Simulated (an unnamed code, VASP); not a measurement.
**SnGe3O8: VASP beside the unnamed code**

```xyz
12
Lattice="3.2101 -3.2563 0.0000 3.2101 3.2563 0.0000 0.0000 0.0000 5.9915" Properties=species:S:1:pos:R:3 pbc="T T T"
Sn    3.2101    0.0000    2.9958
Ge    0.0000    0.0000    4.5338
Ge    0.0000    0.0000    1.4577
Ge    3.2101    0.0000    0.0000
O     4.4882    0.0000    4.5894
O     4.4882    0.0000    1.4021
O     3.2101   -1.9972    0.0000
O     3.2101   -2.0755    2.9958
O     1.9320    0.0000    4.5894
O     1.9320    0.0000    1.4021
O     3.2101    1.9972    0.0000
O     3.2101    2.0755    2.9958
```

Alike in both runs: functional PBE; k mesh 6 × 6 × 6; no spin polarisation.

The unnamed code relaxed the structure, and its values are those at the end. VASP's run is a single point on that final structure, the one shown.

```csv
,VASP,unnamed code
version,VASP 6.6.1,unnamed code
potentials or method,"VASP PAW PBE potentials, release 64 (Sn_d, Ge_d, O)","scalar-relativistic, plane waves, PAW"
plane-wave cutoff (eV),600,420
occupations,"gaussian, width 0.01 eV",fixed
valence electrons in the cell,104,104
```

```csv
,VASP,unnamed code,unnamed code less VASP
gap on the k mesh at the Fermi level (eV),0.87,0.88,+0.010
least direct gap on the mesh (eV),0.87,0.88,+0.010
pressure (GPa),0.1,0.0,-0.06
rms of the force components (eV/Å),0.013,0.000,-0.0133
```

Cost of the runs:

- unnamed code: 5.5 min of wall time on 1 thread of an Intel Xeon at 2.5 GHz (Skylake/Cascade Lake), started by `dft run input.yaml --threads 1 --pin off --max-ram 2560MiB --backend cpu --events-out ev --progress --plain --runs-dir out`.

Each run was timed once on a host shared with other jobs, which can slow it. The unnamed code's time covers its whole relaxation, of 7 steps. The unnamed code was a development build. These times show the scale of the cost.
